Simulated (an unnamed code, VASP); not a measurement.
Two plane-wave programs on Ta3B2N

Contents of INCAR:

```
PREC     = Accurate       # precision mode
ENCUT    = 600            # plane-wave cutoff, eV
EDIFF    = 1E-6           # SCF threshold, eV
ISMEAR   = 0              # smearing method
SIGMA    = 0.2            # smearing width, eV
LREAL    = F              # projectors in reciprocal space
LASPH    = T              # aspherical terms in the spheres
NELM     = 120            # most SCF steps
ALGO     = Normal         # electronic algorithm
ISIF     = 2              # what is computed and relaxed
LWAVE    = F              # write WAVECAR
LCHARG   = F              # write CHGCAR
GGA      = PE             # functional
NBANDS   = 56             # bands
GGA_COMPAT= F
```

The input KPOINTS:

```
Automatic mesh
0
Gamma
  8 4 4
```

The input POSCAR:

```
Ta3B2N
1.0
    0.0000000000     -3.0204543782      0.0000000000
   -6.0409087563      0.0000000000      0.0000000000
    0.0000000000      0.0000000000     -8.7083541520
Ta B N
6 4 2
Direct
    0.0000000000      1.0000000000      0.7735674597
    0.0000000000      0.5000000000      0.7735674597
    1.0000000000      1.0000000000      0.2264325403
    0.0000000000      0.5000000000      0.2264325403
    0.5000000000      0.7500000000      0.5000000000
    0.5000000000      0.2500000000      0.5000000000
    1.0000000000      0.5000000000      0.5000000000
    1.0000000000      0.0000000000      0.5000000000
    0.5000000000      0.7500000000      0.0000000000
    0.5000000000      0.2500000000      0.0000000000
    0.0000000000      0.5000000000      0.0000000000
    0.0000000000      0.0000000000      0.0000000000
```

Input for the unnamed code:

```yaml
crystal:
  lattice:
    - [0.0, -3.0204543782, 0.0]
    - [-6.0409087563, 0.0, 0.0]
    - [0.0, 0.0, -8.708354152]
  atoms:
    - { symbol: Ta, position: [0.0, 1.0, 0.7735674597] }
    - { symbol: Ta, position: [0.0, 0.5, 0.7735674597] }
    - { symbol: Ta, position: [1.0, 1.0, 0.2264325403] }
    - { symbol: Ta, position: [0.0, 0.5, 0.2264325403] }
    - { symbol: Ta, position: [0.5, 0.75, 0.5] }
    - { symbol: Ta, position: [0.5, 0.25, 0.5] }
    - { symbol: B, position: [1.0, 0.5, 0.5] }
    - { symbol: B, position: [1.0, 0.0, 0.5] }
    - { symbol: B, position: [0.5, 0.75, 0.0] }
    - { symbol: B, position: [0.5, 0.25, 0.0] }
    - { symbol: "N", position: [0.0, 0.5, 0.0] }
    - { symbol: "N", position: [0.0, 0.0, 0.0] }
basis:
  ecutwfc: 420
kpoints:
  mp_grid: { grid: [8, 4, 4] }
hamiltonian:
  xc: pbe
scf:
  occupations: { method: gaussian, width: 0.2 }
  lower_state_search: "off"
output:
  forces: true
  stress: true
  eigenvalues: true
```

Alike in both runs: task single point; functional PBE; k mesh 8 × 4 × 4; occupations gaussian, width 0.2 eV; no spin polarisation.

|  | VASP | unnamed code |
| --- | --- | --- |
| version | VASP 6.6.1 | unnamed code |
| potentials or method | VASP PAW PBE potentials, release 64 (Ta_pv, B, N) | scalar-relativistic, plane waves, PAW |
| plane-wave cutoff (eV) | 600 | 420 |
| valence electrons in the cell | 88 | 100 |

|  | VASP | unnamed code | unnamed code less VASP |
| --- | --- | --- | --- |
| gap on the k mesh at the Fermi level (eV) | none | none | - |
| pressure (GPa) | 0.4 | 0.1 | -0.30 |
| traceless stress, the component that is largest in VASP (GPa) | 0.08 | -0.21 | -0.282 |
| rms of the force components (eV/Å) | 0.002 | 0.011 | +0.0088 |

Atom by atom the forces differ by 0.014 eV/Å (rms over components). A gap of «none» marks a metal or a gap that the smearing closes. The functional is the same, so the differences come from potentials, cutoffs and numerics. VASP's potentials hold 88 valence electrons a cell and the unnamed code's 100, so a difference there can come from the potentials and not from the codes.

Neither program's run includes spin-orbit coupling.

Cost of the runs:

- unnamed code: 20 s of wall time on 1 thread of an AMD EPYC 7R43 (Zen 3), started by `dft run input.yaml --threads 1 --pin off --max-ram 2560MiB --backend cpu --events-out ev --progress --plain --runs-dir out`.

Each run was timed once on a shared host, so it is rough. A time includes anything else that the run computed. The unnamed code was a development build. These times show the scale of the cost.
